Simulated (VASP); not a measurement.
Here is a VASP 6.6.1 calculation.

Contents of INCAR:

```
  PREC = Accurate
  ENCUT = 500
  EDIFF = 1E-6
  ISMEAR = 0
  SIGMA = 0.1
  LREAL = F
  LASPH = T
  NELM = 120
  ALGO = Normal
  ISIF = 2
  LWAVE = F
  LCHARG = T
  GGA = PE
  LELF = T
  LVHAR = T
  NBANDS = 23
  GGA_COMPAT = F
```

File KPOINTS:

```
Automatic mesh
0
Gamma
  3 3 4
```

Contents of POSCAR:

```
BAs5
1.0
    4.9806371397      0.0000000024      0.0000000000
   -2.4903185719      4.3133582888      0.0000000000
    0.0000000000      0.0000000000      5.1414024205
B As
1 5
Direct
    0.0000000000      0.0000000000      0.5000000000
    0.0000000000      0.7090194017      0.0000000000
    0.3333333333      0.6666666667      0.5000000000
    0.7090194017      0.0000000000      0.0000000000
    0.6666666667      0.3333333333      0.5000000000
    0.2909805983      0.2909805983      0.0000000000
```

Potentials or basis: VASP PAW PBE potentials, release 64 (B, As).

The run is started by

```console
$ cat potpaw_PBE.64/B/POTCAR potpaw_PBE.64/As/POTCAR > POTCAR
$ mpirun -np 1 vasp_std > vasp.out
```

Problem. Estimate the pressure.

Solution. 0.1 GPa.

Problem. What does it give for the band gap on the k mesh?

Solution. Zero (bands 14 and 15 overlap by 2.67 eV).

Problem. What does it give for the largest force?

Solution. 0.055 eV/Å.

Forces in eV/Å, atoms in the order of the input:
```
B    0.000  0.000  0.000
As   0.028 -0.048  0.000
As   0.000  0.000  0.000
As  -0.055  0.000  0.000
As   0.000  0.000  0.000
As   0.028  0.048  0.000
```

Caveat: the k points lie up to 0.49 Å⁻¹ apart, too coarse for converged energies and pressures of a metal.

Cost: the PBE single point behind this (6 atoms in its input) took 16 s of wall time on one MPI rank of Intel Xeon (Emerald Rapids). The host was shared with other jobs, which can slow a run.
